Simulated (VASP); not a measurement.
Here is a VASP 6.6.1 calculation.

Contents of INCAR:

```
SYSTEM = Mg3CdS2
ALGO = Normal
EDIFF = 1E-6
EDIFFG = -0.01
ENCUT = 600
GGA = PE
IBRION = 2
ISIF = 3
ISMEAR = 0
LASPH = .True.
LCHARG = .False.
LREAL = .False.
LWAVE = .False.
NELM = 100
NSW = 100
PREC = Accurate
SIGMA = 0.1
```

KPOINTS

```
k-points
0
Gamma
  6 6 8
  0 0 0
```

Contents of POSCAR:

```
Mg3CdS2
1.0
    5.8182960600      0.0000000000      0.0000000000
   -2.9091480300      5.0387922000      0.0000000000
    0.0000000000      0.0000000000      4.4771745600
Mg Cd S
3 1 2
Direct
    0.0000000000      0.5000000000      0.5000000000
    0.5000000000      0.5000000000      0.5000000000
    0.5000000000      0.0000000000      0.5000000000
    0.0000000000      0.0000000000      0.0000000000
    0.6666666700      0.3333333300      0.0000000000
    0.3333333300      0.6666666700      0.0000000000
```

Potentials or basis: VASP PAW PBE potentials, release 64 (Mg, Cd, S).

Command:

```console
$ cat potpaw_PBE.64/Mg/POTCAR potpaw_PBE.64/Cd/POTCAR potpaw_PBE.64/S/POTCAR > POTCAR
$ mpirun -np 1 vasp_std > vasp.out
```

Task: What does it give for the relaxed volume?

Result: 22.19 Å³/atom.

Task: What does it give for the band gap on the k mesh?

Result: Zero (bands 15 and 16 overlap by 1.27 eV).

Task: Predict the space group after relaxing (to 0.1 Å).

Result: P6/mmm (No. 191).

Step by step:
| step | energy change (eV) | largest force (eV/Å) | pressure (GPa) | volume (Å³) |
| --- | --- | --- | --- | --- |
| 1 | 0.0000 | 0.0000 | -0.92 | 131.26 |
| 2 | -1.4151 | 0.0000 | 0.64 | 128.03 |
| 3 | -2.0011 | 0.0000 | 2.17 | 125.00 |
| 4 | -1.9390 | 0.0000 | 8.07 | 116.58 |
| 5 | -2.2070 | 0.0000 | 5.31 | 120.29 |
| 6 | -2.2244 | 0.0000 | 4.77 | 121.04 |
| 7 | -2.3966 | 0.0000 | -0.35 | 134.23 |
| 8 | -2.3989 | 0.0000 | 0.13 | 132.69 |
| 9 | -2.3989 | 0.0000 | 0.06 | 132.93 |
| 10 | -2.3996 | 0.0000 | -0.01 | 133.07 |
| 11 | -2.3997 | 0.0000 | -0.05 | 133.14 |

Caveat: a cell axis changed by over 15 % at a fixed basis, so the end point is rough.

Run time: the PBE cell relaxation behind this (6 atoms in its input) needed 6.8 min of wall time on one MPI rank of Intel Xeon Platinum 8488C (Sapphire Rapids). The host was shared with other jobs, which can slow a run.
